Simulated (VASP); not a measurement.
# CrCuO2 (R-3m) in VASP: further runs

CrCuO2 is run at these levels: PBEsol; tasks: single point.

Everything below comes from runs of VASP 6.6.1. Logs are shortened: lines on timing, memory, paths and dates and some standing lists are left out, and cuts for length are marked.

### 1 The cell of the first run

Symmetry: R-3m, No. 166, trigonal system. Conventional cell: a = 2.640 Å, b = 2.640 Å, c = 15.183 Å, α = 90.00°, β = 90.00°, γ = 120.00°. Cr (site symmetry -3m) has 6 O at 1.77 Å within 2.3 Å. Cu (site symmetry -3m) has 2 O at 1.64 Å within 2.2 Å. Within 2.2 Å of O (site symmetry 3m) lie 1 Cu at 1.64 Å and 3 Cr at 1.77 Å.

### 2 Single point, PBEsol (7.64 Å³/atom)

The input, INCAR:

```
SYSTEM = CrCuO2
PREC = Accurate ; ENCUT = 600
EDIFF = 1E-6 ; ISMEAR = -1
SIGMA = 0.08 ; LREAL = .FALSE.
LASPH = .TRUE. ; NELM = 120
ALGO = Normal ; ISIF = 2
LWAVE = .FALSE. ; LCHARG = .FALSE.
GGA = PS ; NBANDS = 26
GGA_COMPAT = .FALSE.
```

The input, KPOINTS:

```
regular mesh
0
G
  11 11 11
  0 0 0
```

The input, POSCAR:

```
CrCuO2
1.0
    1.3200468794      0.7621294212      5.0610528099
   -1.3200468794      0.7621294212      5.0610528099
    0.0000000000     -1.5242588423      5.0610528099
Cr Cu O
1 1 2
Direct
    0.5000000000      0.5000000000      0.5000000000
    0.0000000000      0.0000000000      0.0000000000
    0.1079200000      0.1079200000      0.1079200000
    0.8920800000      0.8920800000      0.8920800000
```

Potentials or basis: VASP PAW PBE potentials, release 64 (Cr_pv, Cu, O).

Command:

```bash
$ cat potpaw_PBE.64/Cr_pv/POTCAR potpaw_PBE.64/Cu/POTCAR potpaw_PBE.64/O/POTCAR > POTCAR
$ mpirun -np 1 vasp_std > vasp.out
```

OUTCAR:

```text
SYSTEM = CrCuO2
   PREC = Accurate
   ENCUT = 600
   EDIFF = 1E-6
   ISMEAR = -1
   LREAL = .FALSE.
   LASPH = .TRUE.
   NELM = 120
   ISIF = 2
   GGA = PS

 ion  position               nearest neighbor table
   1  0.500  0.500  0.500-   3 1.77   3 1.77   4 1.77   4 1.77   3 1.77   4 1.77   2 2.95   2 2.95
                             2 2.95   2 2.95   2 2.95   2 2.95
   2  0.000  0.000  0.000-   3 1.64   4 1.64   1 2.95   1 2.95   1 2.95   1 2.95   1 2.95   1 2.95

   3  0.108  0.108  0.108-   2 1.64   1 1.77   1 1.77   1 1.77
   4  0.892  0.892  0.892-   2 1.64   1 1.77   1 1.77   1 1.77

  LATTYP: Found a trigonal (rhomboedric) cell.
 ALAT       =     5.2856050328
 COS(alpha) =     0.8752561078

  Lattice vectors:

 A1 = (   1.3200468794,   0.7621294212,   5.0610528099)
 A2 = (  -1.3200468794,   0.7621294212,   5.0610528099)
 A3 = (   0.0000000000,  -1.5242588423,   5.0610528099)

Analysis of symmetry for initial positions (statically):
=====================================================================
 Subroutine PRICEL returns:
 Original cell was already a primitive cell.

 Routine SETGRP: Setting up the symmetry group for a
 trigonal (rhombohedral) supercell.

 Subroutine GETGRP returns: Found 12 space group operations
 (whereof 12 operations were pure point group operations)
 out of a pool of 12 trial point group operations.

The static configuration has the point symmetry D_3d.

Analysis of symmetry for dynamics (positions and initial velocities):
=====================================================================
 Subroutine PRICEL returns:
 Original cell was already a primitive cell.

 Routine SETGRP: Setting up the symmetry group for a
 trigonal (rhombohedral) supercell.

 Subroutine GETGRP returns: Found 12 space group operations
 (whereof 12 operations were pure point group operations)
 out of a pool of 12 trial point group operations.

The dynamic configuration has the point symmetry D_3d.

 Subroutine INISYM returns: Found 12 space group operations
 (whereof 12 operations are pure point group operations),
 and found     1 'primitive' translations

----------------------------------------------------------------------------------------

                                     Primitive cell

  volume of cell :      30.5499

  direct lattice vectors                    reciprocal lattice vectors
     1.320046879  0.762129421  5.061052810     0.378774427  0.218685517  0.065862449
    -1.320046879  0.762129421  5.061052810    -0.378774427  0.218685517  0.065862449
     0.000000000 -1.524258842  5.061052810     0.000000000 -0.437371034  0.065862449

  length of vectors
     5.285605033  5.285605033  5.285605033     0.442302254  0.442302254  0.442302254

  position of ions in fractional coordinates (direct lattice)
     0.500000000  0.500000000  0.500000000
     0.000000000  0.000000000  0.000000000
     0.107920000  0.107920000  0.107920000
     0.892080000  0.892080000  0.892080000

  ion indices of the primitive-cell ions
   primitive index   ion index
                 1           1
                 2           2
                 3           3
                 4           4

----------------------------------------------------------------------------------------

 KPOINTS: regular mesh

Automatic generation of k-mesh.
 Grid dimensions read from file:
 generate k-points for:   11   11   11

 Generating k-lattice:

  Cartesian coordinates                     Fractional coordinates (reciprocal lattice)
     0.034434039  0.019880502  0.005987495     0.090909091  0.000000000  0.000000000
    -0.034434039  0.019880502  0.005987495     0.000000000  0.090909091  0.000000000
     0.000000000 -0.039761003  0.005987495     0.000000000  0.000000000  0.090909091

  Length of vectors
     0.040209296  0.040209296  0.040209296

  Shift w.r.t. Gamma in fractional coordinates (k-lattice)
     0.000000000  0.000000000  0.000000000

 Subroutine IBZKPT returns following result:
 ===========================================

 Found    146 irreducible k-points:

 Following reciprocal coordinates:
            Coordinates               Weight
  0.000000  0.000000  0.000000      1.000000
  0.090909 -0.000000 -0.000000      6.000000
  0.181818 -0.000000 -0.000000      6.000000
  0.272727  0.000000  0.000000      6.000000
  0.363636 -0.000000 -0.000000      6.000000
  0.454545  0.000000  0.000000      6.000000
[... 16 lines left out ...]
 -0.272727  0.181818  0.000000     12.000000
 -0.181818  0.181818  0.000000      6.000000
 [... further k-points ...]
   k-points           NKPTS =    146   k-points in BZ     NKDIM =    146   number of bands    NBANDS=     26
   number of dos      NEDOS =    301   number of ions     NIONS =      4
   total plane-waves  NPLWV =  74088
   dimension x,y,z NGX =    42 NGY =   42 NGZ =   42
   dimension x,y,z NGXF=    84 NGYF=   84 NGZF=   84
   ions per type =               1   1   2
   NGX,Y,Z   is equivalent  to a cutoff of  13.21, 13.21, 13.21 a.u.
   NGXF,Y,Z  is equivalent  to a cutoff of  26.42, 26.42, 26.42 a.u.
 SYSTEM =  CrCuO2
   PREC   = accura    normal or accurate (medium, high low for compatibility)
   ISTART =      0    job   : 0-new  1-cont  2-samecut
   ICHARG =      2    charge: 1-file 2-atom 10-const
   ISPIN  =      1    spin polarized calculation?
   LNONCOLLINEAR =      F non collinear calculations
   LSORBIT =      F    spin-orbit coupling
   LASPH  =      T    aspherical Exc in radial PAW
   ENCUT  =  600.0 eV  44.10 Ry    6.64 a.u.  10.56 10.56 10.56*2*pi/ulx,y,z
   NELM   =    120;   NELMIN=  2; NELMDL= -5     # of ELM steps
   EDIFF  = 0.1E-05   stopping-criterion for ELM
   LREAL  =      F    real-space projection
   EDIFFG = 0.1E-04   stopping-criterion for IOM
   NSW    =      0    number of steps for IOM
   IBRION =     -1    ionic relax: 0-MD 1-quasi-New 2-CG
   NFREE  =      0    steps in history (QN), initial steepest desc. (CG)
   ISIF   =      2    stress and relaxation
   ISYM   =      2    0-nonsym 1-usesym 2-fastsym
   POTIM  = 0.5000    time-step for ionic-motion
   TEBEG  =    0.0;   TEEND  =   0.0 temperature during run
   PSTRESS=    0.0 pullay stress
   NELECT =      35.0000    total number of electrons
   NUPDOWN=      -1.0000    fix difference up-down
   EMIN   =  10.00;   EMAX   =-10.00  energy-range for DOS
   EFERMI =   0.00;   METHOD = LEGACY
   ISMEAR =    -1;   SIGMA  =   0.08  broadening in eV -4-tet -1-fermi 0-gaus
   EFERMI_NEDOS =   21; number of points for ismear=-14 and -15
   IALGO  =     38    algorithm
   IMIX   =      4    mixing-type and parameters
     AMIX     =   0.40;   BMIX     =  1.00
     AMIX_MAG =   1.60;   BMIX_MAG =  1.00
  volume/ion in A,a.u.               =       7.64        51.54
  Fermi-wavevector in a.u.,A,eV,Ry     =   1.713013  3.237126 39.925142  2.934415
  Thomas-Fermi vector in A             =   2.790836
   LORBIT       =      0    0 simple, 1 ext, 2 COOP (PROOUT), +10 PAW based schemes
   GGA     = PS    functional components
   LHFCALC =     F    Hartree Fock is set to
   AEXX    =    0.0000 exact exchange contribution
   IVDW    =     0    specifies the selected vdW correction
   LEPSILON=     F    determine dielectric tensor
   LRPA    =     F    only Hartree local field effects (RPA)
 non-spin polarized calculation
  energy-cutoff  :      600.00
  volume of cell :       30.55
 maximum number of plane-waves:      1041
   NGX = 21   NGY = 21   NGZ = 21

 number of electron      34.9999995 magnetization

 Free energy of the ion-electron system (eV)
  ---------------------------------------------------
  ext. energy  EPLUGINS =         0.00000000
  ---------------------------------------------------
  free energy    TOTEN  =       -26.42960263 eV

  energy without entropy =      -26.37277459  energy(sigma->0) =      -26.40118861

 E-fermi :  11.6199     XC(G=0): -14.0301

 val. band max:       11.6196346198   @ k =   0.2727   0.2727   0.0000
 cond. band min:      11.6235583824   @ k =   0.4545   0.3636   0.0909
 fundamental gap:      0.0039237626
 Fermi energy:        11.6199152255

 k-point     1 :       0.0000    0.0000    0.0000
  band No.  band energies     occupation
      1     -32.4862      2.00000
      2     -32.4862      2.00000
      3     -32.4752      2.00000
      4     -12.6525      2.00000
      5      -9.7904      2.00000
      6      -0.7894      2.00000
[... 18 lines left out ...]
     25      23.1196      0.00000
     26      24.7113      0.00000

 k-point     2 :       0.0909   -0.0000   -0.0000
  band No.  band energies     occupation
      1     -32.5546      2.00000
      2     -32.4996      2.00000
      3     -32.4607      2.00000
      4     -12.4848      2.00000
      5      -9.8408      2.00000
      6      -0.6136      2.00000
[... 18 lines left out ...]
     25      23.3000      0.00000
     26      25.1161      0.00000

 k-point     3 :       0.1818   -0.0000   -0.0000
  band No.  band energies     occupation
      1     -32.7347      2.00000
      2     -32.5354      2.00000
      3     -32.4217      2.00000
      4     -12.0265      2.00000
      5      -9.9771      2.00000
      6      -0.1261      2.00000
[... 18 lines left out ...]
     25      23.6965      0.00000
     26      25.3187      0.00000

 k-point     4 :       0.2727    0.0000    0.0000
  band No.  band energies     occupation
      1     -32.9637      2.00000
      2     -32.5819      2.00000
      3     -32.3701      2.00000
      4     -11.4100      2.00000
      5     -10.1467      2.00000
      6       0.5348      2.00000
[... 18 lines left out ...]
     25      22.2010      0.00000
     26      25.1365      0.00000

 k-point     5 :       0.3636   -0.0000   -0.0000
  band No.  band energies     occupation
      1     -33.1677      2.00000
      2     -32.6243      2.00000
      3     -32.3223      2.00000
      4     -10.8828      2.00000
      5     -10.2226      2.00000
      6       0.7991      2.00000
[... 18 lines left out ...]
     25      22.5433      0.00000
     26      25.2506      0.00000

 k-point     6 :       0.4545    0.0000    0.0000
  band No.  band energies     occupation
      1     -33.2863      2.00000
      2     -32.6494      2.00000
      3     -32.2937      2.00000
      4     -10.7288      2.00000
      5     -10.0803      2.00000
      6       0.4272      2.00000
[... 427 lines left out ...]
 k-point    21 :      -0.4545    0.1818    0.0000
  band No.  band energies     occupation
      1     -33.2072      2.00000
      2     -32.8028      2.00000
      3     -32.2815      2.00000
      4     -10.4703      2.00000
      5     -10.1927      2.00000
      6       0.9607      2.00000
[... 18 lines left out ...]
     25      23.4109      0.00000
     26      24.3052      0.00000

 k-point    22 :      -0.3636    0.1818    0.0000
  band No.  band energies     occupation
      1     -33.2072      2.00000
      2     -32.8028      2.00000
      3     -32.2814      2.00000
      4     -10.5225      2.00000
      5     -10.1350      2.00000
      6       0.9039      2.00000
[... 18 lines left out ...]
     25      23.4168      0.00000
     26      23.7754      0.00000

 k-point    23 :      -0.2727    0.1818    0.0000
  band No.  band energies     occupation
      1     -33.1389      2.00000
      2     -32.7488      2.00000
      3     -32.3050      2.00000
      4     -10.6912      2.00000
      5     -10.2169      2.00000
      6       1.0333      2.00000
[... 18 lines left out ...]
     25      22.8078      0.00000
     26      23.6586      0.00000

 k-point    24 :      -0.1818    0.1818    0.0000
  band No.  band energies     occupation
      1     -33.0163      2.00000
      2     -32.6632      2.00000
      3     -32.3447      2.00000
      4     -11.1414      2.00000
      5     -10.1642      2.00000
      6       0.7105      2.00000
[... 18 lines left out ...]
     25      22.0896      0.00000
     26      24.1094      0.00000

 [... further k-points ...]

------------------------ aborting loop because EDIFF is reached ----------------------------------------

  FORCE on cell =-STRESS in cart. coord.  units (eV):
  Direction    XX          YY          ZZ          XY          YZ          ZX
  --------------------------------------------------------------------------------------
  -------------------------------------------------------------------------------------
  Total       17.3314916     17.3314916     35.7939999      0.0000000      0.0000000      0.0000000
  in kB      908.9423131    908.9423131   1877.2002922      0.0000000      0.0000000      0.0000000
  external PRESSURE =    1231.6949728 kB  Pullay stress =       0.0000000 kB

 VOLUME and BASIS-vectors are now :
 -----------------------------------------------------------------------------
  energy-cutoff  :      600.00
  volume of cell :       30.55
      direct lattice vectors                 reciprocal lattice vectors
     1.320046879  0.762129421  5.061052810     0.378774427  0.218685517  0.065862449
    -1.320046879  0.762129421  5.061052810    -0.378774427  0.218685517  0.065862449
     0.000000000 -1.524258842  5.061052810     0.000000000 -0.437371034  0.065862449

 POSITION                                       TOTAL-FORCE (eV/Angst)
 -----------------------------------------------------------------------------------
      0.00000      0.00000      7.59158         0.000000      0.000000      0.000000
      0.00000      0.00000      0.00000        -0.000000      0.000000      0.000000
      0.00000      0.00000      1.63857        -0.000000     -0.000000     -2.324258
      0.00000      0.00000     13.54459        -0.000000      0.000000      2.324258
 -----------------------------------------------------------------------------------
    total drift:                                0.000000      0.000000     -0.000000

  FREE ENERGIE OF THE ION-ELECTRON SYSTEM (eV)
  ---------------------------------------------------
  free  energy   TOTEN  =       -26.4296026308 eV

  energy  without entropy=      -26.3727745940  energy(sigma->0) =      -26.40118861
```

Wall time 12 min (1 thread of Intel Xeon 8259CL, shared host); peak memory 0.36 GiB.

What came out:

```yaml
Free_energy: -26.4296 eV
Pressure: 123.2 GPa
Largest_force: 2.324 eV/Å
Band_gap_on_the_k_mesh: zero (an odd number of electrons rules out a gap without spin polarisation)
```

Forces on the atoms (eV/Å):
```
Cr   0.000  0.000  0.000
Cu   0.000  0.000  0.000
O    0.000  0.000 -2.324
O    0.000  0.000  2.324
```

Levels at points of the mesh, in eV from the Fermi level:
| k point | band 13 | band 14 | band 15 | band 16 | band 17 | band 18 | band 19 | band 20 | band 21 | band 22 |
| --- | --- | --- | --- | --- | --- | --- | --- | --- | --- | --- |
| (0.00, 0.00, 0.00) | -4.07 | -4.07 | -3.62 | -3.62 | -1.16 | -1.16 | -0.42 | 3.59 | 4.24 | 4.24 |

Caveat: the stress differs along the axes, from 91 to 188 GPa; an empty level that is flat over the whole mesh can mark a ghost state of the potentials, or a narrow d or f band; the PAW data sets were made with another functional, which shifts forces and pressure a little; an odd number of electrons without spin polarisation forces a metal; a magnetic or distorted state may lie lower; the run has no spin polarisation; semilocal functionals often make such compounds metallic where correlation or magnetic order opens a gap, which also shifts bond lengths.

### 3 Single point, PBEsol (8.29 Å³/atom)

This run uses another cell than the first one, of 8.29 Å³/atom.

The input, INCAR:

```
PREC = Accurate ; ENCUT = 600
EDIFF = 1E-6 ; ISMEAR = -1
SIGMA = 0.08 ; LREAL = F
LASPH = T ; NELM = 120
ALGO = Normal ; ISIF = 2
LWAVE = F ; LCHARG = F
GGA = PS ; NBANDS = 26
GGA_COMPAT = F
```

The input, KPOINTS:

```
Automatic mesh
0
Gamma
  11 11 11
```

The input, POSCAR:

```
CrCuO2
1.0
    1.3567334696      0.7833104339      5.2017090043
   -1.3567334696      0.7833104339      5.2017090043
    0.0000000000     -1.5666208678      5.2017090043
Cr Cu O
1 1 2
Direct
    0.5000000000      0.5000000000      0.5000000000
    0.0000000000      0.0000000000      0.0000000000
    0.1079200000      0.1079200000      0.1079200000
    0.8920800000      0.8920800000      0.8920800000
```

Potentials or basis: VASP PAW PBE potentials, release 64 (Cr_pv, Cu, O).

Command:

```bash
$ cat potpaw_PBE.64/Cr_pv/POTCAR potpaw_PBE.64/Cu/POTCAR potpaw_PBE.64/O/POTCAR > POTCAR
$ mpirun -np 1 vasp_std > vasp.out
```

Wall time 15 min (1 thread of Intel Xeon 8259CL, shared host); peak memory 0.43 GiB.

Results (log left out):

- Free energy: -28.0283 eV
- Pressure: 74.3 GPa
- Largest force: 1.710 eV/Å
- Band gap on the k mesh: zero (an odd number of electrons rules out a gap without spin polarisation)

Forces on the atoms (eV/Å):
```
Cr   0.000  0.000  0.000
Cu   0.000  0.000  0.000
O    0.000  0.000 -1.710
O    0.000  0.000  1.710
```

Stress tensor (GPa, compression positive):
```
 51.09   0.00   0.00
  0.00  51.09   0.00
  0.00   0.00 120.70
```

Levels at points of the mesh, in eV from the Fermi level:
```csv
k point,band 14,band 15,band 16,band 17,band 18,band 19,band 20,band 21
"(0.00, 0.00, 0.00)",-3.68,-3.27,-3.27,-1.00,-1.00,-0.39,3.10,3.82
```

Caveat: the stress differs along the axes, from 51 to 121 GPa; an empty level that is flat over the whole mesh can mark a ghost state of the potentials, or a narrow d or f band; the PAW data sets were made with another functional, which shifts forces and pressure a little; an odd number of electrons without spin polarisation forces a metal; a magnetic or distorted state may lie lower; the run has no spin polarisation; semilocal functionals often make such compounds metallic where correlation or magnetic order opens a gap, which also shifts bond lengths. With open d or f shells a metallic result of PBEsol can be an artefact of self-interaction; +U or a hybrid may open a gap.

### 4 Single point, PBEsol (8.95 Å³/atom)

This run uses another cell than the first one, of 8.95 Å³/atom.

The input, INCAR:

```
SYSTEM = CrCuO2
ALGO     = Normal         ! electronic algorithm
EDIFF    = 1E-6           ! SCF threshold, eV
ENCUT    = 600            ! plane-wave cutoff, eV
GGA      = PS             ! functional
GGA_COMPAT= .False.      
ISIF     = 2              ! what is computed and relaxed
ISMEAR   = -1             ! smearing method
LASPH    = .True.         ! aspherical terms in the spheres
LCHARG   = .False.        ! write CHGCAR
LREAL    = .False.        ! projectors in reciprocal space
LWAVE    = .False.        ! write WAVECAR
NBANDS   = 26             ! bands
NELM     = 120            ! most SCF steps
PREC     = Accurate       ! precision mode
SIGMA    = 0.08           ! smearing width, eV
```

The input, KPOINTS:

```
k-points
0
Gamma
  11 11 11
  0 0 0
```

The input, POSCAR:

```
CrCuO2
1.0
    1.3915365743      0.8034040158      5.3351439252
   -1.3915365743      0.8034040158      5.3351439252
    0.0000000000     -1.6068080315      5.3351439252
Cr Cu O
1 1 2
Direct
    0.5000000000      0.5000000000      0.5000000000
    0.0000000000      0.0000000000      0.0000000000
    0.1079200000      0.1079200000      0.1079200000
    0.8920800000      0.8920800000      0.8920800000
```

Command:

```bash
$ cat potpaw_PBE.64/Cr_pv/POTCAR potpaw_PBE.64/Cu/POTCAR potpaw_PBE.64/O/POTCAR > POTCAR
$ mpirun -np 1 vasp_std > vasp.out
```

It took 15 min on 1 thread of Intel Xeon 8259CL, shared host; peak memory 0.44 GiB.

It converged, with:

```yaml
Free_energy: -28.9580 eV
Pressure: 40.5 GPa
Largest_force: 1.223 eV/Å
Band_gap_on_the_k_mesh: zero (an odd number of electrons rules out a gap without spin polarisation)
```

Forces on the atoms (eV/Å):
```
Cr   0.000  0.000  0.000
Cu   0.000  0.000  0.000
O    0.000  0.000 -1.223
O    0.000  0.000  1.223
```

Stress tensor (GPa, compression positive):
```
23.90  0.00  0.00
 0.00 23.90  0.00
 0.00  0.00 73.69
```

Levels at points of the mesh, in eV from the Fermi level:
```tsv
k point	band 13	band 14	band 15	band 16	band 17	band 18	band 19	band 20	band 21	band 22
(0.00, 0.00, 0.00)	-3.36	-3.36	-2.99	-2.99	-0.87	-0.87	-0.36	2.69	3.47	3.47
```

Caveat: the stress differs along the axes, from 24 to 74 GPa; an empty level that is flat over the whole mesh can mark a ghost state of the potentials, or a narrow d or f band; the PAW data sets were made with another functional, which shifts forces and pressure a little; an odd number of electrons without spin polarisation forces a metal; a magnetic or distorted state may lie lower; the run has no spin polarisation; semilocal functionals often make such compounds metallic where correlation or magnetic order opens a gap, which also shifts bond lengths. Spin polarisation is off, so any magnetic state and its effect on volume and gap are missing.

[end of part 1 of 2]
